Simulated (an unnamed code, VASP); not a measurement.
# Two plane-wave programs on WS2

Contents of POSCAR:

```
WS2
1.0
    3.1829541699      0.0000000000      0.0000000000
   -1.5914770850      2.7565191702      0.0000000000
    0.0000000000      0.0000000000     28.5322178600
W S
3 6
Direct
    0.6666666667      0.3333333333      0.4343616800
    0.6666666667      0.3333333333      0.8855337800
    0.0000000000      0.0000000000      0.6592864300
    0.6666666667      0.3333333333      0.6046252100
    0.0000000000      0.0000000000      0.3797102500
    0.0000000000      0.0000000000      0.8308482800
    0.6666666667      0.3333333333      0.7139522100
    0.0000000000      0.0000000000      0.4890304200
    0.0000000000      0.0000000000      0.9401857300
```

INCAR.step1

```
SYSTEM = WS2
PREC = Accurate
ENCUT = 520
ISMEAR = -1
SIGMA = 0.05
LREAL = .FALSE.
LASPH = .TRUE.
NELM = 80
NBANDS = 49
GGA = PE
ALGO = Normal
EDIFF = 1E-4
LWAVE = .TRUE.
LCHARG = .FALSE.
```

Contents of INCAR.step2:

```
SYSTEM = WS2
PREC = Accurate
ENCUT = 520
EDIFF = 1E-6
ISMEAR = -1
SIGMA = 0.05
LREAL = .FALSE.
LASPH = .TRUE.
NELM = 80
ALGO = Normal
ISIF = 2
LWAVE = .FALSE.
LCHARG = .TRUE.
METAGGA = R2SCAN
LMIXTAU = .TRUE.
LELF = .TRUE.
LVHAR = .TRUE.
NBANDS = 49
ISTART = 1
```

Contents of KPOINTS:

```
Automatic mesh
0
G
  7 7 1
  0 0 0
```

File input.yaml:

```yaml
crystal:
  lattice:
    - [3.1829541699, 0.0, 0.0]
    - [-1.591477085, 2.7565191702, 0.0]
    - [0.0, 0.0, 28.53221786]
  atoms:
    - { symbol: W, position: [0.6666666667, 0.3333333333, 0.43436168] }
    - { symbol: W, position: [0.6666666667, 0.3333333333, 0.88553378] }
    - { symbol: W, position: [0.0, 0.0, 0.65928643] }
    - { symbol: S, position: [0.6666666667, 0.3333333333, 0.60462521] }
    - { symbol: S, position: [0.0, 0.0, 0.37971025] }
    - { symbol: S, position: [0.0, 0.0, 0.83084828] }
    - { symbol: S, position: [0.6666666667, 0.3333333333, 0.71395221] }
    - { symbol: S, position: [0.0, 0.0, 0.48903042] }
    - { symbol: S, position: [0.0, 0.0, 0.94018573] }
hamiltonian:
  xc: r2scan
  pseudopotentials: { kind: paw }
kpoints:
  mp_grid: { grid: [7, 7, 1] }
scf:
  occupations: { method: fermi_dirac, width: 0.05 }
  n_extra_bands: 22
output:
  forces: true
  stress: true
  eigenvalues: true
  dos: { projected: false, de: 0.05, nscf_kmesh: { grid: [11, 11, 2] } }
  write_density: true
  write_potential: true
  elf: true
  volumetric_format: npy
```

Alike in both runs: functional r2SCAN; k mesh 7 × 7 × 1; occupations fermi-dirac, width 0.05 eV; no spin polarisation.

```csv
,VASP,unnamed code
version,VASP 6.6.1,unnamed code
potentials or method,"VASP PAW PBE potentials, release 64 (W_sv, S)",unnamed-code PAW
plane-wave cutoff (eV),520,500
valence electrons in the cell,78,78
task,single point,density of states
```

The unnamed code gave:

| Item | Value |
| --- | --- |
| gap on the k mesh at the Fermi level (eV) | 1.58 |
| least direct gap on the mesh (eV) | 2.51 |
| rms of the force components (eV/Å) | 0.014 |

Task: Which values does VASP return?

Result: gap on the k mesh at the Fermi level (eV): 1.59; least direct gap on the mesh (eV): 2.52; rms of the force components (eV/Å): 0.005.

VASP's potentials were made for PBE, not for r2SCAN. Atom by atom the forces differ by 0.010 eV/Å (rms over components).

Neither program's run includes spin-orbit coupling. Noted on the unnamed code's run: odd divisions of the mesh miss points on the zone boundary, where band edges often lie, so the gap on the mesh can be too wide.

Run times:

|  | VASP | unnamed code |
| --- | --- | --- |
| wall time | not given | 9.8 s |
| run on | 1 core | 4 threads |
| processor | Intel Xeon Platinum 8259CL (Skylake/Cascade Lake) | Intel Xeon 6975P-C (Granite Rapids) |
| launch command | `mpirun -np 1 vasp_std > vasp.out` | `dft run input.yaml --threads 4 --pin off --max-ram 11264MiB --backend cpu --events-out ev --progress --plain --runs-dir out` |

Each time is that of a single run on a host shared with other jobs, which can slow it. A time includes anything else that the run computed. The unnamed code was a development build. These times show the scale of the cost.
